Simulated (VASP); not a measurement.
Here is a VASP 6.6.1 calculation.

File INCAR:

```
ALGO = Normal
DIPOL = 0.5 0.5 0.387
EDIFF = 1E-6
ENCUT = 400
GGA = PE
GGA_COMPAT = F
IDIPOL = 3
ISIF = 2
ISMEAR = 0
IVDW = 12
LASPH = T
LCHARG = F
LDIPOL = T
LREAL = F
LWAVE = F
NBANDS = 31
NELM = 120
NELMDL = -8
PREC = Accurate
SIGMA = 0.05
```

KPOINTS

```
k-points
0
Gamma
  9 9 1
```

File POSCAR:

```
HfS2
1.0
    3.6183523043      0.0000000000      0.0000000000
   -1.8091761521      3.1335850153      0.0000000000
    0.0000000000      0.0000000000     23.3215601229
S Hf
4 2
Direct
    0.6666666667      0.3333333333      0.1929545012
    0.3333333333      0.6666666667      0.3177651933
    0.3333333333      0.6666666667      0.4554060708
    0.0000000000      1.0000000000      0.5802167630
    0.0000000000      0.0000000000      0.2553598473
   -0.3333333333      0.3333333333      0.5178114169
```

Potentials or basis: VASP PAW PBE potentials, release 64 (S, Hf_pv).

The run is started by

```sh
$ cat potpaw_PBE.64/S/POTCAR potpaw_PBE.64/Hf_pv/POTCAR > POTCAR
$ mpirun -np 1 vasp_std > vasp.out
```

**Question.** Predict the dispersion energy per atom.

**Answer.** -0.270 eV.

**Question.** Estimate the band gap on the k mesh.

**Answer.** 1.12 eV (least direct gap 1.85 eV).

Forces on the atoms (eV/Å):
```
S    0.000  0.000  0.073
S    0.000  0.000 -0.225
S    0.000  0.000  0.225
S    0.000  0.000 -0.073
Hf   0.000  0.000  0.030
Hf   0.000  0.000 -0.030
```

Caveat: spin-orbit coupling is left out, which moves the levels of the heavy elements.

The PBE+D3(BJ) single point behind this (6 atoms in its input) needed 1.8 min (wall time) on one MPI rank of Intel Xeon (Emerald Rapids). The host was shared with other jobs, which can slow a run.
